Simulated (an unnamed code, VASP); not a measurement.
# Te5Mo in VASP and in the unnamed code

```
Te Mo
1.0
     8.26176    0.00000    0.00000
     0.00000    8.26176    0.00000
     0.00000    0.00000    3.14203
Te Mo
5 1
Direct
  0.28304 0.00000 0.50000
  0.71696 0.00000 0.50000
  0.00000 0.28304 0.50000
  0.00000 0.71696 0.50000
  0.50000 0.50000 0.50000
  0.00000 0.00000 0.00000
```

Alike in both runs: functional PBE; k mesh 6 × 6 × 12; occupations gaussian, width 0.1 eV; no spin polarisation.

The unnamed code relaxed the structure, and its values are those at the end. VASP's run is a single point on that final structure, the one shown.

```csv
,VASP,unnamed code
version,VASP 6.6.1,unnamed code
potentials or method,"VASP PAW PBE potentials, release 64 (Te, Mo_sv)","scalar-relativistic, plane waves, PAW"
plane-wave cutoff (eV),520,420
valence electrons in the cell,44,94
```

|  | VASP | unnamed code | unnamed code less VASP |
| --- | --- | --- | --- |
| gap on the k mesh at the Fermi level (eV) | none | none | - |
| pressure (GPa) | 0.0 | 0.0 | +0.01 |
| rms of the force components (eV/Å) | 0.003 | 0.001 | -0.0024 |

A gap of «none» marks a metal or a gap that the smearing closes. The functional is the same, so the differences come from potentials, cutoffs and numerics. VASP's potentials hold 44 valence electrons a cell and the unnamed code's 94, so a difference there can come from the potentials and not from the codes.

Neither program's run includes spin-orbit coupling.

Cost of the runs:

- unnamed code: 11 min of wall time on 1 thread of an Arm Neoverse V1, started by `dft run input.yaml --threads 1 --pin off --max-ram 2560MiB --backend cpu --events-out ev --progress --plain --runs-dir out`.

Each run was timed once on a shared host, so it is rough. The unnamed code's time covers its whole relaxation, of 11 steps. The unnamed code was a development build.
